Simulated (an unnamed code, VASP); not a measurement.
## CdTe: VASP beside the unnamed code

Contents of INCAR:

```
  PREC = Accurate
  ENCUT = 520
  EDIFF = 1E-8
  ISMEAR = -1
  SIGMA = 0.05
  LREAL = False
  LASPH = True
  NELM = 100
  ALGO = Normal
  ISIF = 2
  LWAVE = False
  LCHARG = False
  GGA = PS
  LEFG = True
  NBANDS = 26
```

Contents of KPOINTS:

```
Automatic mesh
0
Gamma
  9 9 6
```

Contents of POSCAR:

```
CdTe
1.0
    3.0346380900     -3.0636629100      0.0000000000
    3.0346380900      3.0636629100      0.0000000000
    0.0000000000      0.0000000000      6.0906520000
Cd Te
2 2
Direct
    0.2770300000      0.7229700000      0.7500000000
    0.7229700000      0.2770300000      0.2500000000
    0.7661370000      0.2338630000      0.7500000000
    0.2338630000      0.7661370000      0.2500000000
```

Input for the unnamed code:

```yaml
crystal:
  lattice:
    - [3.03463809, -3.06366291, 0.0]
    - [3.03463809, 3.06366291, 0.0]
    - [0.0, 0.0, 6.090652]
  atoms:
    - { symbol: Cd, position: [0.27703, 0.72297, 0.75] }
    - { symbol: Cd, position: [0.72297, 0.27703, 0.25] }
    - { symbol: Te, position: [0.766137, 0.233863, 0.75] }
    - { symbol: Te, position: [0.233863, 0.766137, 0.25] }
kpoints:
  mp_grid: { grid: [9, 9, 6] }
scf:
  occupations: { method: fermi_dirac, width: 0.05 }
hamiltonian:
  xc: pbesol
  pseudopotentials: { kind: all_electron, datasets: crystal }
output:
  forces: true
  stress: true
  eigenvalues: true
  efg: { contact_densities: true }
```

Change from the starting cell: equal xx and yy strain of -1 %, crystal datasets.

Alike in both runs: task electric field gradients; functional PBEsol; k mesh 9 × 9 × 6; occupations fermi-dirac, width 0.05 eV; no spin polarisation.

|  | VASP | unnamed code |
| --- | --- | --- |
| version | VASP 6.6.1 | unnamed code |
| potentials or method | VASP PAW PBE potentials, release 64 (Cd, Te), cutoff 520 eV | all-electron PAW with datasets made for the crystal, scalar-relativistic |

The unnamed code gave:

```
pressure (GPa)                                                : -2.4
traceless stress, the component that is largest in VASP (GPa) : 0.07
rms of the force components (eV/Å)                            : 0.027
size of Vzz on the site where it differs most (V/Å²)          : 16.2
```

Problem. Which values does VASP return?

Solution. Pressure (GPa): -2.2; traceless stress, the component that is largest in VASP (GPa): 0.07; rms of the force components (eV/Å): 0.027; size of Vzz on the site where it differs most (V/Å²): 15.4.

VASP's potentials were made for PBE, not for PBEsol. Atom by atom the forces differ by 0.003 eV/Å (rms over components). The unnamed code ran all-electron here, and VASP with PAW potentials.

Spin-orbit coupling is off throughout.

How long it took:

|  | VASP | unnamed code |
| --- | --- | --- |
| wall time | not given | 27 s |
| run on | 1 core | 1 thread |
| processor | Intel Xeon 6975P-C (Granite Rapids) | Arm Neoverse V1 |
| launch command | `mpirun -np 1 vasp_std > vasp.out` | `dft run input.yaml --threads 1 --pin off --max-ram 6144MiB --backend cpu --events-out ev --progress --plain --runs-dir out` |

Each time is that of a single run on a host shared with other jobs, which can slow it. A time includes anything else that the run computed. The unnamed code was a development build.
